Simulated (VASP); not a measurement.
B: density of states with PBE

Crystal: B.

```
B
1.0
    -1.15380    1.15380    1.15380
     1.15380   -1.15380    1.15380
     1.15380    1.15380   -1.15380
B
1
Direct
  0.00000 0.00000 0.00000
```

```
Program                 : VASP 6.6.1
Task                    : density of states
Functional              : PBE
Potentials or basis     : VASP PAW PBE potentials, release 64 (B)
Cutoff                  : 520 eV
k mesh                  : 18 × 18 × 18
Occupations             : fermi-dirac, width 0.08 eV
Spin                    : no spin polarisation
Dipole correction       : no
k mesh for the DOS      : 27 × 27 × 27
Occupations for the DOS : tetrahedron
Further INCAR settings  : ALGO = Normal; EDIFF = 1e-07; NBANDS = 8
```

```
Valence electrons inside the program's atomic spheres : B 1.73
```

Levels at points of the mesh, in eV from the Fermi level:
```tsv
k point	band 1	band 2	band 3	band 4	band 5
(0.00, 0.00, 0.00)	-18.65	15.52	15.52	15.52	33.78
```

Run time: 47 s on 1 thread of Intel Xeon 6975P-C (shared host), peak memory 0.16 GiB.
